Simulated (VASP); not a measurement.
Here is a VASP 6.6.1 calculation.

The input INCAR:

```
PREC     = Accurate       # precision mode
ENCUT    = 500            # plane-wave cutoff, eV
EDIFF    = 1E-6           # SCF threshold, eV
ISMEAR   = 0              # smearing method
SIGMA    = 0.05           # smearing width, eV
LREAL    = False          # projectors in reciprocal space
LASPH    = True           # aspherical terms in the spheres
NELM     = 120            # most SCF steps
ALGO     = Normal         # electronic algorithm
ISIF     = 2              # what is computed and relaxed
LWAVE    = False          # write WAVECAR
LCHARG   = False          # write CHGCAR
NBANDS   = 36             # bands
GGA_COMPAT= False
```

Contents of KPOINTS:

```
Automatic mesh
0
Gamma
  4 4 4
```

Contents of POSCAR:

```
Cd3SnSe
1.0
    5.8600000000      0.0000000000      0.0000000000
    0.0000000000      5.8600000000      0.0000000000
    0.0000000000      0.0000000000      5.8600000000
Sn Se Cd
1 1 3
Direct
    0.0000000000      0.0000000000      0.0000000000
    0.5000000000      0.5000000000      0.5000000000
    0.5000000000      0.5000000000      0.0000000000
    0.5000000000      0.0000000000      0.5000000000
    0.0000000000      0.5000000000      0.5000000000
```

Potentials or basis: VASP PAW LDA potentials, release 64 (Sn_d, Se, Cd).

Launch:

```sh
$ cat potpaw_LDA.64/Sn_d/POTCAR potpaw_LDA.64/Se/POTCAR potpaw_LDA.64/Cd/POTCAR > POTCAR
$ mpirun -np 1 vasp_std > vasp.out
```

**Question.** Predict the band gap on the k mesh.

**Answer.** Zero (bands 28 and 29 overlap by 0.40 eV).

**Question.** What does it give for the pressure?

**Answer.** -5.8 GPa.

Caveat: the cell stands under tension; semilocal functionals underestimate gaps, and a narrow one can read as zero; spin-orbit coupling is left out, which moves the levels of the heavy elements.

Cost: the LDA single point behind this (5 atoms in its input) took 1.7 min on one MPI rank of Intel Xeon (Emerald Rapids). The host was shared, so the time is rough.
